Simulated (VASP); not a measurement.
# GaSeF (Fmm2) in VASP: single point with PBE

Aim: the single point of GaSeF with PBE.

Everything below comes from runs of VASP 6.6.1. Logs are shortened: lines on timing, memory, paths and dates and some standing lists are left out, and cuts for length are marked.

## 1. The cell of the first run

The structure is orthorhombic, space group Fmm2 (No. 42). The conventional cell has a = 3.342 Å, b = 5.286 Å, c = 13.292 Å, α = 90.00°, β = 90.00°, γ = 90.00°. Ga (site symmetry mm2) has 2 F at 2.11 Å and 2 Se at 2.66 Å within 2.8 Å. Se (site symmetry mm2) has 4 Ga at 2.66 to 3.36 Å and 6 Se at 3.13 to 3.34 Å and 1 F at 3.36 Å within 3.5 Å. F (site symmetry mm2) has 2 Ga at 2.11 Å within 2.8 Å.

The cell was generated, and may not be a known phase.

## 2. Single point, PBE

The input, INCAR:

```
  PREC = Accurate
  ENCUT = 600
  EDIFF = 1E-6
  ISMEAR = 0
  SIGMA = 0.15
  LREAL = F
  LASPH = T
  NELM = 120
  ALGO = Normal
  ISIF = 2
  LWAVE = F
  LCHARG = T
  GGA = PE
  LELF = T
  LVHAR = T
  NBANDS = 20
  GGA_COMPAT = F
```

The input, KPOINTS:

```
Automatic mesh
0
Gamma
  5 5 5
```

The input, POSCAR:

```
GaSeF
1.0
    0.0000000000      2.6429497434      6.6459082815
    1.6709942895      0.0000000000      6.6459082815
    1.6709942895      2.6429497434      0.0000000000
Ga Se F
1 1 1
Direct
    0.3137551566      0.3137551566      0.6862448434
    0.9696309057      0.9696309057      0.0303690943
    0.7166129777      0.7166129777      0.2833870223
```

Potentials or basis: VASP PAW PBE potentials, release 64 (Ga_d, Se, F).

Command:

```bash
cat potpaw_PBE.64/Ga_d/POTCAR potpaw_PBE.64/Se/POTCAR potpaw_PBE.64/F/POTCAR > POTCAR
mpirun -np 1 vasp_std > vasp.out
```

OUTCAR:

```text
PREC = Accurate
   ENCUT = 600
   EDIFF = 1E-6
   ISMEAR = 0
   LREAL = F
   LASPH = T
   NELM = 120
   ISIF = 2
   GGA = PE

 ion  position               nearest neighbor table
   1  0.314  0.314  0.686-   3 2.11   3 2.11   2 2.66   2 2.66
   2  0.970  0.970  0.030-   1 2.66   1 2.66
   3  0.717  0.717  0.283-   1 2.11   1 2.11

  LATTYP: Found a face centered orthorhombic cell.
 ALAT       =     3.3419885790
 B/A-ratio  =     1.5816629416
 C/A-ratio  =     3.9772178297

  Lattice vectors:

 A1 = (   0.0000000000,   2.6429497434,   6.6459082815)
 A2 = (   1.6709942895,   0.0000000000,   6.6459082815)
 A3 = (   1.6709942895,   2.6429497434,   0.0000000000)

Analysis of symmetry for initial positions (statically):
=====================================================================
 Subroutine PRICEL returns:
 Original cell was already a primitive cell.

 Routine SETGRP: Setting up the symmetry group for a
 face centered orthorhombic supercell.

 Subroutine GETGRP returns: Found  4 space group operations
 (whereof  4 operations were pure point group operations)
 out of a pool of  8 trial point group operations.

The static configuration has the point symmetry C_2v.

Analysis of symmetry for dynamics (positions and initial velocities):
=====================================================================
 Subroutine PRICEL returns:
 Original cell was already a primitive cell.

 Routine SETGRP: Setting up the symmetry group for a
 face centered orthorhombic supercell.

 Subroutine GETGRP returns: Found  4 space group operations
 (whereof  4 operations were pure point group operations)
 out of a pool of  8 trial point group operations.

The dynamic configuration has the point symmetry C_2v.

 Subroutine INISYM returns: Found  4 space group operations
 (whereof  4 operations are pure point group operations),
 and found     1 'primitive' translations

----------------------------------------------------------------------------------------

                                     Primitive cell

  volume of cell :      58.7014

  direct lattice vectors                    reciprocal lattice vectors
     0.000000000  2.642949743  6.645908281    -0.299223045  0.189182561  0.075234261
     1.670994290  0.000000000  6.645908281     0.299223045 -0.189182561  0.075234261
     1.670994290  2.642949743  0.000000000     0.299223045  0.189182561 -0.075234261
[... 78 lines left out ...]
   ISTART =      0    job   : 0-new  1-cont  2-samecut
   ICHARG =      2    charge: 1-file 2-atom 10-const
   ISPIN  =      1    spin polarized calculation?
   LNONCOLLINEAR =      F non collinear calculations
   LSORBIT =      F    spin-orbit coupling
   LASPH  =      T    aspherical Exc in radial PAW
   ENCUT  =  600.0 eV  44.10 Ry    6.64 a.u.  14.28 13.69  6.25*2*pi/ulx,y,z
   NELM   =    120;   NELMIN=  2; NELMDL= -5     # of ELM steps
   EDIFF  = 0.1E-05   stopping-criterion for ELM
   LREAL  =      F    real-space projection
   EDIFFG = 0.1E-04   stopping-criterion for IOM
   NSW    =      0    number of steps for IOM
   IBRION =     -1    ionic relax: 0-MD 1-quasi-New 2-CG
   NFREE  =      0    steps in history (QN), initial steepest desc. (CG)
   ISIF   =      2    stress and relaxation
   ISYM   =      2    0-nonsym 1-usesym 2-fastsym
   POTIM  = 0.5000    time-step for ionic-motion
   TEBEG  =    0.0;   TEEND  =   0.0 temperature during run
   PSTRESS=    0.0 pullay stress
   NELECT =      26.0000    total number of electrons
   NUPDOWN=      -1.0000    fix difference up-down
   EMIN   =  10.00;   EMAX   =-10.00  energy-range for DOS
   EFERMI =   0.00;   METHOD = LEGACY
   ISMEAR =     0;   SIGMA  =   0.15  broadening in eV -4-tet -1-fermi 0-gaus
   EFERMI_NEDOS =   21; number of points for ismear=-14 and -15
   IALGO  =     38    algorithm
   IMIX   =      4    mixing-type and parameters
     AMIX     =   0.40;   BMIX     =  1.00
     AMIX_MAG =   1.60;   BMIX_MAG =  1.00
  volume/ion in A,a.u.               =      19.57       132.05
  Fermi-wavevector in a.u.,A,eV,Ry     =   1.247910  2.358208 21.188067  1.557279
  Thomas-Fermi vector in A             =   2.382021
   LORBIT       =      0    0 simple, 1 ext, 2 COOP (PROOUT), +10 PAW based schemes
   GGA     = PE    functional components
   LHFCALC =     F    Hartree Fock is set to
   AEXX    =    0.0000 exact exchange contribution
   IVDW    =     0    specifies the selected vdW correction
   LEPSILON=     F    determine dielectric tensor
   LRPA    =     F    only Hartree local field effects (RPA)
 non-spin polarized calculation
 Gauss-broadening in eV      SIGMA  =   0.15
  energy-cutoff  :      600.00
  volume of cell :       58.70
 maximum number of plane-waves:      1983
 NGX is ok and might be reduce to    60
   NGX = 29   NGY = 27   NGZ = 13

 number of electron      26.0000001 magnetization

 Free energy of the ion-electron system (eV)
  ---------------------------------------------------
  ext. energy  EPLUGINS =         0.00000000
  ---------------------------------------------------
  free energy    TOTEN  =       -10.41971930 eV

  energy without entropy =      -10.40631099  energy(sigma->0) =      -10.41301514

 E-fermi :   2.7841     XC(G=0):  -9.3881

 val. band max:        2.6929655822   @ k =   0.4000   0.2000   0.2000
 cond. band min:       2.8273880616   @ k =   0.4000   0.2000   0.0000
 fundamental gap:      0.1344224794
 Fermi energy:         2.7840797082

 k-point     1 :       0.0000    0.0000    0.0000
  band No.  band energies     occupation
      1     -20.9445      2.00000
      2     -12.3435      2.00000
      3     -12.3089      2.00000
      4     -12.2048      2.00000
      5     -12.1947      2.00000
      6     -12.1946      2.00000
[... 541 lines left out ...]
     19      11.3253      0.00000
     20      13.8428      0.00000

 [... further k-points ...]
[... 5 lines left out ...]
  --------------------------------------------------------------------------------------
  -------------------------------------------------------------------------------------
  Total        0.1137818     -0.0253391     -0.0168954      0.0000000      0.0000000      0.0000000
  in kB        3.1055272     -0.6915971     -0.4611383      0.0000000      0.0000000      0.0000000
  external PRESSURE =       0.6509306 kB  Pullay stress =       0.0000000 kB

 VOLUME and BASIS-vectors are now :
 -----------------------------------------------------------------------------
  energy-cutoff  :      600.00
  volume of cell :       58.70
      direct lattice vectors                 reciprocal lattice vectors
     0.000000000  2.642949743  6.645908281    -0.299223045  0.189182561  0.075234261
     1.670994290  0.000000000  6.645908281     0.299223045 -0.189182561  0.075234261
     1.670994290  2.642949743  0.000000000     0.299223045  0.189182561 -0.075234261

 POSITION                                       TOTAL-FORCE (eV/Angst)
 -----------------------------------------------------------------------------------
      1.67099      2.64295      4.17038         0.000000      0.000000      0.033809
      1.67099      2.64295     12.88816         0.000000      0.000000     -0.013390
      1.67099      2.64295      9.52509         0.000000      0.000000     -0.020418
 -----------------------------------------------------------------------------------
    total drift:                                0.000024     -0.000002      0.001149

  FREE ENERGIE OF THE ION-ELECTRON SYSTEM (eV)
  ---------------------------------------------------
  free  energy   TOTEN  =       -10.4197192994 eV

  energy  without entropy=      -10.4063109889  energy(sigma->0) =      -10.41301514
```

Wall time 90 s (1 thread of Intel Xeon 8481C, shared host); peak memory 0.31 GiB.

What came out:

```
Free energy            : -10.4197 eV
Pressure               : 0.1 GPa
Largest force          : 0.034 eV/Å
Band gap on the k mesh : zero (bands 13 and 14 overlap by 1.35 eV)
```

Forces in eV/Å, atoms in the order of the input:
```
Ga   0.000  0.000  0.034
Se   0.000  0.000 -0.013
F    0.000  0.000 -0.020
```

Caveat: the k points lie up to 0.45 Å⁻¹ apart, too coarse for converged energies and pressures of a metal.

The gap in the log of VASP goes by the Fermi energy; the results here count the filled bands.